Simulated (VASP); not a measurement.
# EuSiF (P4/mmm) in VASP: single point with PBE

Aim: the single point of EuSiF with PBE.

All numbers are computed with VASP 6.6.1; they aren't measurements. Logs are shortened: lines on timing, memory, paths and dates and some standing lists are left out, and cuts for length are marked.

### Step 1. The cell of the first run

Symmetry: P4/mmm, No. 123, tetragonal system. The conventional cell has a = 4.300 Å, b = 4.300 Å, c = 4.357 Å, α = 90.00°, β = 90.00°, γ = 90.00°. Within 4.0 Å of Eu (site symmetry 4/mmm) lie 4 Si at 3.04 Å and 8 F at 3.74 Å. Si (site symmetry 4/mmm) has 2 F at 2.18 Å within 2.9 Å. Within 2.9 Å of F (site symmetry 4/mmm) lie 2 Si at 2.18 Å.

### Step 2. Single point, PBE, collinear spin, ferromagnetic start

File INCAR:

```
ALGO = Normal ; EDIFF = 1E-6
ENCUT = 520 ; GGA = PE
ISIF = 2 ; ISMEAR = 0
ISPIN = 2 ; LASPH = T
LCHARG = T ; LELF = T
LMAXMIX = 6 ; LORBIT = 11
LREAL = F ; LVHAR = T
LWAVE = F ; MAGMOM = 7 0 0
NBANDS = 25 ; NELM = 150
PREC = Accurate ; SIGMA = 0.1
```

File KPOINTS:

```
k-points
0
Gamma
  4 4 4
```

File POSCAR:

```
EuSiF
1.0
    4.3002281111      0.0000000000      0.0000000000
    0.0000000000      4.3002281111      0.0000000000
    0.0000000000      0.0000000000      4.3567993831
Eu Si F
1 1 1
Direct
    0.0000000000      0.0000000000      0.5000000000
    0.5000000000      0.5000000000      0.5000000000
    0.5000000000      0.5000000000      0.0000000000
```

Potentials or basis: VASP PAW PBE potentials, release 64 (Eu, Si, F).

Command:

```bash
cat potpaw_PBE.64/Eu/POTCAR potpaw_PBE.64/Si/POTCAR potpaw_PBE.64/F/POTCAR > POTCAR
mpirun -np 1 vasp_std > vasp.out
```

OUTCAR:

```text
EDIFF = 1E-6
   ENCUT = 520
   GGA = PE
   ISIF = 2
   ISMEAR = 0
   ISPIN = 2
   LASPH = T
   LORBIT = 11
   LREAL = F
   NELM = 150
   PREC = Accurate

 ion  position               nearest neighbor table
   1  0.000  0.000  0.500-   2 3.04   2 3.04   2 3.04   2 3.04
   2  0.500  0.500  0.500-   3 2.18   3 2.18   1 3.04   1 3.04   1 3.04   1 3.04
   3  0.500  0.500  0.000-   2 2.18   2 2.18

  LATTYP: Found a simple tetragonal cell.
 ALAT       =     4.3002281111
 C/A-ratio  =     1.0131554119

  Lattice vectors:

 A1 = (   4.3002281111,   0.0000000000,   0.0000000000)
 A2 = (   0.0000000000,   4.3002281111,   0.0000000000)
 A3 = (   0.0000000000,   0.0000000000,   4.3567993831)

Analysis of symmetry for initial positions (statically):
=====================================================================
 Subroutine PRICEL returns:
 Original cell was already a primitive cell.

 Routine SETGRP: Setting up the symmetry group for a
 simple tetragonal supercell.

 Subroutine GETGRP returns: Found 16 space group operations
 (whereof 16 operations were pure point group operations)
 out of a pool of 16 trial point group operations.

The static configuration has the point symmetry D_4h.

Analysis of symmetry for dynamics (positions and initial velocities):
=====================================================================
 Subroutine PRICEL returns:
 Original cell was already a primitive cell.

 Routine SETGRP: Setting up the symmetry group for a
 simple tetragonal supercell.

 Subroutine GETGRP returns: Found 16 space group operations
 (whereof 16 operations were pure point group operations)
 out of a pool of 16 trial point group operations.

The dynamic configuration has the point symmetry D_4h.

Analysis of structural, dynamic, and magnetic symmetry:
=====================================================================
 Subroutine PRICEL returns:
 Original cell was already a primitive cell.

 Routine SETGRP: Setting up the symmetry group for a
 simple tetragonal supercell.

 Subroutine GETGRP returns: Found 16 space group operations
 (whereof 16 operations were pure point group operations)
 out of a pool of 16 trial point group operations.

The overall configuration has the point symmetry D_4h.

 Subroutine INISYM returns: Found 16 space group operations
 (whereof 16 operations are pure point group operations),
 and found     1 'primitive' translations

----------------------------------------------------------------------------------------

                                     Primitive cell

  volume of cell :      80.5658

  direct lattice vectors                    reciprocal lattice vectors
     4.300228111  0.000000000  0.000000000     0.232545803  0.000000000  0.000000000
     0.000000000  4.300228111  0.000000000     0.000000000  0.232545803  0.000000000
     0.000000000  0.000000000  4.356799383     0.000000000  0.000000000  0.229526290

  length of vectors
     4.300228111  4.300228111  4.356799383     0.232545803  0.232545803  0.229526290

  position of ions in fractional coordinates (direct lattice)
     0.000000000  0.000000000  0.500000000
     0.500000000  0.500000000  0.500000000
     0.500000000  0.500000000  0.000000000

  ion indices of the primitive-cell ions
   primitive index   ion index
                 1           1
                 2           2
                 3           3

----------------------------------------------------------------------------------------

 KPOINTS: k-points

Automatic generation of k-mesh.
 Grid dimensions read from file:
 generate k-points for:    4    4    4

 Generating k-lattice:

  Cartesian coordinates                     Fractional coordinates (reciprocal lattice)
     0.058136451  0.000000000  0.000000000     0.250000000  0.000000000  0.000000000
     0.000000000  0.058136451  0.000000000     0.000000000  0.250000000  0.000000000
     0.000000000  0.000000000  0.057381573     0.000000000  0.000000000  0.250000000

  Length of vectors
     0.058136451  0.058136451  0.057381573

  Shift w.r.t. Gamma in fractional coordinates (k-lattice)
     0.000000000  0.000000000  0.000000000

 Subroutine IBZKPT returns following result:
 ===========================================

 Found     18 irreducible k-points:

 Following reciprocal coordinates:
            Coordinates               Weight
  0.000000  0.000000  0.000000      1.000000
  0.250000  0.000000  0.000000      4.000000
  0.500000  0.000000  0.000000      2.000000
  0.250000  0.250000  0.000000      4.000000
  0.500000  0.250000  0.000000      4.000000
  0.500000  0.500000  0.000000      1.000000
[... 10 lines left out ...]
  0.500000  0.250000  0.500000      4.000000
  0.500000  0.500000  0.500000      1.000000
   k-points           NKPTS =     18   k-points in BZ     NKDIM =     18   number of bands    NBANDS=     25
   number of dos      NEDOS =    301   number of ions     NIONS =      3
   total plane-waves  NPLWV =  32768
   dimension x,y,z NGX =    32 NGY =   32 NGZ =   32
   dimension x,y,z NGXF=    64 NGYF=   64 NGZF=   64
   ions per type =               1   1   1
   NGX,Y,Z   is equivalent  to a cutoff of  12.37, 12.37, 12.21 a.u.
   NGXF,Y,Z  is equivalent  to a cutoff of  24.74, 24.74, 24.42 a.u.
 SYSTEM =  unknown system
   PREC   = accura    normal or accurate (medium, high low for compatibility)
   ISTART =      0    job   : 0-new  1-cont  2-samecut
   ICHARG =      2    charge: 1-file 2-atom 10-const
   ISPIN  =      2    spin polarized calculation?
   LNONCOLLINEAR =      F non collinear calculations
   LSORBIT =      F    spin-orbit coupling
   LASPH  =      T    aspherical Exc in radial PAW
   ENCUT  =  520.0 eV  38.22 Ry    6.18 a.u.   8.00  8.00  8.10*2*pi/ulx,y,z
   NELM   =    150;   NELMIN=  2; NELMDL= -5     # of ELM steps
   EDIFF  = 0.1E-05   stopping-criterion for ELM
   LREAL  =      F    real-space projection
   EDIFFG = 0.1E-04   stopping-criterion for IOM
   NSW    =      0    number of steps for IOM
   IBRION =     -1    ionic relax: 0-MD 1-quasi-New 2-CG
   NFREE  =      0    steps in history (QN), initial steepest desc. (CG)
   ISIF   =      2    stress and relaxation
   ISYM   =      2    0-nonsym 1-usesym 2-fastsym
   POTIM  = 0.5000    time-step for ionic-motion
   TEBEG  =    0.0;   TEEND  =   0.0 temperature during run
   PSTRESS=    0.0 pullay stress
   NELECT =      28.0000    total number of electrons
   NUPDOWN=      -1.0000    fix difference up-down
   EMIN   =  10.00;   EMAX   =-10.00  energy-range for DOS
   EFERMI =   0.00;   METHOD = LEGACY
   ISMEAR =     0;   SIGMA  =   0.10  broadening in eV -4-tet -1-fermi 0-gaus
   EFERMI_NEDOS =   21; number of points for ismear=-14 and -15
   IALGO  =     38    algorithm
   IMIX   =      4    mixing-type and parameters
     AMIX     =   0.40;   BMIX     =  1.00
     AMIX_MAG =   1.60;   BMIX_MAG =  1.00
  volume/ion in A,a.u.               =      26.86       181.23
  Fermi-wavevector in a.u.,A,eV,Ry     =   1.151005  2.175085 18.025178  1.324813
  Thomas-Fermi vector in A             =   2.287666
   LORBIT       =     11    0 simple, 1 ext, 2 COOP (PROOUT), +10 PAW based schemes
   GGA     = PE    functional components
   LHFCALC =     F    Hartree Fock is set to
   AEXX    =    0.0000 exact exchange contribution
   IVDW    =     0    specifies the selected vdW correction
   LEPSILON=     F    determine dielectric tensor
   LRPA    =     F    only Hartree local field effects (RPA)
 spin polarized calculation
 Gauss-broadening in eV      SIGMA  =   0.10
  energy-cutoff  :      520.00
  volume of cell :       80.57
 maximum number of plane-waves:      2208
 NGX is ok and might be reduce to    32
   NGX = 15   NGY = 15   NGZ = 17

 number of electron      27.9999987 magnetization       7.2660639

 Free energy of the ion-electron system (eV)
  ---------------------------------------------------
  ext. energy  EPLUGINS =         0.00000000
  ---------------------------------------------------
  free energy    TOTEN  =       -21.05626835 eV

  energy without entropy =      -21.03786381  energy(sigma->0) =      -21.04706608

 E-fermi :   2.4779     XC(G=0):  -8.3347

 val. band max:        2.4577413961   @ k =   0.5000   0.5000   0.2500
 cond. band min:       2.4798607237   @ k =   0.5000   0.5000   0.0000
 fundamental gap:      0.0221193276
 Fermi energy:         2.4778702637

 spin component 1

 k-point     1 :       0.0000    0.0000    0.0000
  band No.  band energies     occupation
      1     -39.0822      1.00000
      2     -21.3306      1.00000
      3     -18.0841      1.00000
      4     -17.7194      1.00000
      5     -17.7194      1.00000
      6      -4.5014      1.00000
[... 17 lines left out ...]
     24       6.7059      0.00000
     25       6.8537      0.00000
[... 452 lines left out ...]
      2     -21.3026      1.00000
      3     -18.1380      1.00000
      4     -17.8020      1.00000
      5     -17.8020      1.00000
      6      -6.0927      1.00000
[... 17 lines left out ...]
     24       6.9337      0.00000
     25       7.2185      0.00000
 Fermi energy:         2.4778702637

 spin component 2

 k-point     1 :       0.0000    0.0000    0.0000
  band No.  band energies     occupation
      1     -35.9791      1.00000
      2     -21.2942      1.00000
      3     -15.8373      1.00000
      4     -15.4585      1.00000
      5     -15.4585      1.00000
      6      -4.3675      1.00000
[... 17 lines left out ...]
     24       7.5457      0.00000
     25       7.6099      0.00000
[... 453 lines left out ...]
      3     -15.9084      1.00000
      4     -15.5685      1.00000
      5     -15.5685      1.00000
      6      -5.9877      1.00000
[... 17 lines left out ...]
     24       7.9678      0.00000
     25       8.4523      0.00000

------------------------ aborting loop because EDIFF is reached ----------------------------------------

  FORCE on cell =-STRESS in cart. coord.  units (eV):
  Direction    XX          YY          ZZ          XY          YZ          ZX
  --------------------------------------------------------------------------------------
  -------------------------------------------------------------------------------------
  Total       -0.1140470     -0.1140470     -0.0281638      0.0000000     -0.0000000      0.0000000
  in kB       -2.2680039     -2.2680039     -0.5600818      0.0000000     -0.0000000      0.0000000
  external PRESSURE =      -1.6986965 kB  Pullay stress =       0.0000000 kB

 VOLUME and BASIS-vectors are now :
 -----------------------------------------------------------------------------
  energy-cutoff  :      520.00
  volume of cell :       80.57
      direct lattice vectors                 reciprocal lattice vectors
     4.300228111  0.000000000  0.000000000     0.232545803  0.000000000  0.000000000
     0.000000000  4.300228111  0.000000000     0.000000000  0.232545803  0.000000000
     0.000000000  0.000000000  4.356799383     0.000000000  0.000000000  0.229526290

 POSITION                                       TOTAL-FORCE (eV/Angst)
 -----------------------------------------------------------------------------------
      0.00000      0.00000      2.17840         0.000000      0.000000      0.000000
      2.15011      2.15011      2.17840         0.000000      0.000000      0.000000
      2.15011      2.15011      0.00000         0.000000      0.000000      0.000000
 -----------------------------------------------------------------------------------
    total drift:                                0.000000     -0.000000     -0.000000

  FREE ENERGIE OF THE ION-ELECTRON SYSTEM (eV)
  ---------------------------------------------------
  free  energy   TOTEN  =       -21.0562683497 eV

  energy  without entropy=      -21.0378638096  energy(sigma->0) =      -21.04706608

 total charge

# of ion       s       p       d       f       tot
--------------------------------------------------
    1        2.054   5.742   0.307   6.650  14.753
    2        0.865   0.706   0.000   0.000   1.570
    3        1.745   4.287   0.000   0.000   6.032
--------------------------------------------------
tot          4.663  10.735   0.307   6.650  22.355

 magnetization (x)

# of ion       s       p       d       f       tot
--------------------------------------------------
    1       -0.010  -0.099   0.092   6.631   6.614
    2       -0.010   0.062   0.000   0.000   0.051
    3        0.003   0.016   0.000   0.000   0.018
--------------------------------------------------
tot         -0.018  -0.022   0.092   6.631   6.683
```

Wall time 88 s (1 thread of Intel Xeon Platinum 8375C at 2.90GHz (Ice Lake), shared host); peak memory 0.25 GiB.

Results:

- Free energy: -21.0563 eV
- Pressure: -0.2 GPa
- Net moment: 7.27 μB per cell
- Site moments: Eu +6.61; Si +0.05; F +0.02 μB
- Valence electrons inside the program's atomic spheres: Eu 14.75; Si 1.57; F 6.03

Caveat: the k points lie up to 0.37 Å⁻¹ apart; spin-orbit coupling is left out, which moves the levels of the heavy elements; a cell with one magnetic atom can't hold antiferromagnetic order, which such compounds often take; without U or exact exchange the f levels are misplaced, which can close gaps and shift moments and volumes.
